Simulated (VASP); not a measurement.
# ScPtC2N2 (P-1) in VASP: single point with PBE

Aim: the single point of ScPtC2N2 with PBE.

Program: VASP 6.6.1. These are calculated values, not measurements. Logs are shortened: lines on timing, memory, paths and dates and some standing lists are left out, and cuts for length are marked.

### Step 1. The cell of the first run

The typed cell holds 6 atoms: a = 3.484 Å, b = 3.633 Å, c = 9.081 Å, α = 98.34°, β = 90.51°, γ = 112.76°.

### Step 2. Single point, PBE

INCAR reads:

```
SYSTEM = ScPtC2N2
PREC     = Accurate       ! precision mode
ENCUT    = 520            ! plane-wave cutoff, eV
EDIFF    = 1E-7           ! SCF threshold, eV
ISMEAR   = 0              ! smearing method
SIGMA    = 0.1            ! smearing width, eV
LREAL    = .False.        ! projectors in reciprocal space
LASPH    = .True.         ! aspherical terms in the spheres
NELM     = 100            ! most SCF steps
ALGO     = Normal         ! electronic algorithm
ISIF     = 2              ! what is computed and relaxed
LWAVE    = .False.        ! write WAVECAR
LCHARG   = .False.        ! write CHGCAR
GGA      = PE             ! functional
NBANDS   = 28             ! bands
```

KPOINTS reads:

```
regular mesh
0
Gamma
  6 6 2
  0 0 0
```

POSCAR reads:

```
ScPtC2N2
1.0
    3.4839544800      0.0000000000      0.0000000000
   -1.4055006700      3.3500522600      0.0000000000
   -0.0809175400     -1.4629589700      8.9616538200
Sc Pt C N
1 1 2 2
Direct
    0.0000000000      0.0000000000      0.0000000000
    0.5000000000      0.5000000000      0.5000000000
    0.8055582300      0.8055582300      0.1944417700
    0.1944417700      0.1944417700      0.8055582300
    0.6930474100      0.6930474100      0.3069525900
    0.3069525900      0.3069525900      0.6930474100
```

Potentials or basis: VASP PAW PBE potentials, release 64 (Sc_sv, Pt, C, N).

Run with:

```
$ cat potpaw_PBE.64/Sc_sv/POTCAR potpaw_PBE.64/Pt/POTCAR potpaw_PBE.64/C/POTCAR potpaw_PBE.64/N/POTCAR > POTCAR
$ mpirun -np 1 vasp_std > vasp.out
```

OUTCAR:

```text
SYSTEM = ScPtC2N2
   PREC = Accurate
   ENCUT = 520
   EDIFF = 1E-7
   ISMEAR = 0
   LREAL = .False.
   LASPH = .True.
   NELM = 100
   ISIF = 2
   GGA = PE

 ion  position               nearest neighbor table
   1  0.000  0.000  0.000-   3 2.02   4 2.02
   2  0.500  0.500  0.500-   5 2.01   6 2.01
   3  0.806  0.806  0.194-   5 1.17   1 2.02
   4  0.194  0.194  0.806-   6 1.17   1 2.02
   5  0.693  0.693  0.307-   3 1.17   2 2.01
   6  0.307  0.307  0.693-   4 1.17   2 2.01

  LATTYP: Found a triclinic cell.
 ALAT       =     3.9424383806
 B/A-ratio  =     0.8837054999
 C/A-ratio  =     2.3033056798
 COS(alpha) =     0.0089109946
 COS(beta)  =     0.1415975218
 COS(gamma) =     0.5272000750

  Lattice vectors:

 A1 = (   2.0784538100,   3.3500522600,   0.0000000000)
 A2 = (   3.4839544800,   0.0000000000,   0.0000000000)
 A3 = (   0.0809175400,   1.4629589700,  -8.9616538200)

Analysis of symmetry for initial positions (statically):
=====================================================================
 Subroutine PRICEL returns:
 Original cell was already a primitive cell.

 Routine SETGRP: Setting up the symmetry group for a
 triclinic supercell.

 Subroutine GETGRP returns: Found  2 space group operations
 (whereof  2 operations were pure point group operations)
 out of a pool of  2 trial point group operations.

The static configuration has the point symmetry S_2 .

Analysis of symmetry for dynamics (positions and initial velocities):
=====================================================================
 Subroutine PRICEL returns:
 Original cell was already a primitive cell.

 Routine SETGRP: Setting up the symmetry group for a
 triclinic supercell.

 Subroutine GETGRP returns: Found  2 space group operations
 (whereof  2 operations were pure point group operations)
 out of a pool of  2 trial point group operations.

The dynamic configuration has the point symmetry S_2 .

 Subroutine INISYM returns: Found  2 space group operations
 (whereof  2 operations are pure point group operations),
 and found     1 'primitive' translations

----------------------------------------------------------------------------------------

[... 99 lines left out ...]
   NELM   =    100;   NELMIN=  2; NELMDL= -5     # of ELM steps
   EDIFF  = 0.1E-06   stopping-criterion for ELM
   LREAL  =      F    real-space projection
   EDIFFG = 0.1E-05   stopping-criterion for IOM
   NSW    =      0    number of steps for IOM
   IBRION =     -1    ionic relax: 0-MD 1-quasi-New 2-CG
   NFREE  =      0    steps in history (QN), initial steepest desc. (CG)
   ISIF   =      2    stress and relaxation
   ISYM   =      2    0-nonsym 1-usesym 2-fastsym
   POTIM  = 0.5000    time-step for ionic-motion
   TEBEG  =    0.0;   TEEND  =   0.0 temperature during run
   PSTRESS=    0.0 pullay stress
   NELECT =      39.0000    total number of electrons
   NUPDOWN=      -1.0000    fix difference up-down
   EMIN   =  10.00;   EMAX   =-10.00  energy-range for DOS
   EFERMI =   0.00;   METHOD = LEGACY
   ISMEAR =     0;   SIGMA  =   0.10  broadening in eV -4-tet -1-fermi 0-gaus
   EFERMI_NEDOS =   21; number of points for ismear=-14 and -15
   IALGO  =     38    algorithm
   IMIX   =      4    mixing-type and parameters
     AMIX     =   0.40;   BMIX     =  1.00
     AMIX_MAG =   1.60;   BMIX_MAG =  1.00
  volume/ion in A,a.u.               =      17.43       117.64
  Fermi-wavevector in a.u.,A,eV,Ry     =   1.178308  2.226680 18.890473  1.388411
  Thomas-Fermi vector in A             =   2.314640
   LORBIT       =      0    0 simple, 1 ext, 2 COOP (PROOUT), +10 PAW based schemes
   GGA     = PE    functional components
   LHFCALC =     F    Hartree Fock is set to
   AEXX    =    0.0000 exact exchange contribution
   IVDW    =     0    specifies the selected vdW correction
   LEPSILON=     F    determine dielectric tensor
   LRPA    =     F    only Hartree local field effects (RPA)
 non-spin polarized calculation
 Gauss-broadening in eV      SIGMA  =   0.10
  energy-cutoff  :      520.00
  volume of cell :      104.60
 maximum number of plane-waves:      2834
 NGX is ok and might be reduce to    28

 number of electron      39.0000000 magnetization

 Free energy of the ion-electron system (eV)
  ---------------------------------------------------
  ext. energy  EPLUGINS =         0.00000000
  ---------------------------------------------------
  free energy    TOTEN  =       -43.71690719 eV

  energy without entropy =      -43.69716066  energy(sigma->0) =      -43.70703392

 E-fermi :   2.4932     XC(G=0):  -9.1991

 val. band max:        2.4806291659   @ k =   0.1667   0.1667   0.0000
 cond. band min:       2.5004344512   @ k =   0.0000   0.5000   0.0000
 fundamental gap:      0.0198052853
 Fermi energy:         2.4932390475

 k-point     1 :       0.0000    0.0000    0.0000
  band No.  band energies     occupation
      1     -47.3944      2.00000
      2     -26.2109      2.00000
      3     -26.0274      2.00000
      4     -25.9205      2.00000
      5     -16.4000      2.00000
      6     -16.2776      2.00000
[... 733 lines left out ...]
     27       6.6915      0.00000
     28       8.0093      0.00000

 [... further k-points ...]

------------------------ aborting loop because EDIFF is reached ----------------------------------------

  FORCE on cell =-STRESS in cart. coord.  units (eV):
  Direction    XX          YY          ZZ          XY          YZ          ZX
  --------------------------------------------------------------------------------------
  -------------------------------------------------------------------------------------
  Total       -2.0798931     -0.0082971      7.1524484      0.6800655     -3.9529318     -1.7160430
  in kB      -31.8595313     -0.1270938    109.5602714     10.4171539    -60.5504932    -26.2861232
  external PRESSURE =      25.8578821 kB  Pullay stress =       0.0000000 kB

 VOLUME and BASIS-vectors are now :
 -----------------------------------------------------------------------------
  energy-cutoff  :      520.00
  volume of cell :      104.60
      direct lattice vectors                 reciprocal lattice vectors
     3.483954480  0.000000000  0.000000000     0.287030157  0.120422324  0.022250211
    -1.405500670  3.350052260  0.000000000     0.000000000  0.298502806  0.048729550
    -0.080917540 -1.462958970  8.961653820     0.000000000  0.000000000  0.111586546

 POSITION                                       TOTAL-FORCE (eV/Angst)
 -----------------------------------------------------------------------------------
      0.00000      0.00000      0.00000         0.000000      0.000000      0.000000
      0.99877      0.94355      4.48083         0.000000     -0.000000      0.000000
      1.65858      2.41420      1.74252        -0.471703     -1.069698      0.713334
      0.33895     -0.52711      7.21913         0.471703      1.069698     -0.713334
      1.41563      1.87269      2.75080        -0.829783     -1.833441      3.227444
      0.58191      0.01441      6.21085         0.829783      1.833441     -3.227444
 -----------------------------------------------------------------------------------
    total drift:                                0.000000      0.000000      0.000000

  FREE ENERGIE OF THE ION-ELECTRON SYSTEM (eV)
  ---------------------------------------------------
  free  energy   TOTEN  =       -43.7169071911 eV

  energy  without entropy=      -43.6971606554  energy(sigma->0) =      -43.70703392
```

Run time: 7.3 min. Hardware: 1 thread of Intel Xeon 8259CL, shared host; peak memory 0.27 GiB.

Results:

```yaml
Free_energy: -43.7169 eV
Pressure: 2.6 GPa
Largest_force: 3.803 eV/Å
Band_gap_on_the_k_mesh: zero (an odd number of electrons rules out a gap without spin polarisation)
```

Forces in eV/Å, atoms in the order of the input:
```
Sc   0.000  0.000  0.000
Pt   0.000  0.000  0.000
C   -0.472 -1.070  0.713
C    0.472  1.070 -0.713
N   -0.830 -1.833  3.227
N    0.830  1.833 -3.227
```

Caveat: the stress differs along the axes, from -3 to 11 GPa; spin-orbit coupling is left out, which moves the levels of the heavy elements; an odd number of electrons without spin polarisation forces a metal; a magnetic or distorted state may lie lower.
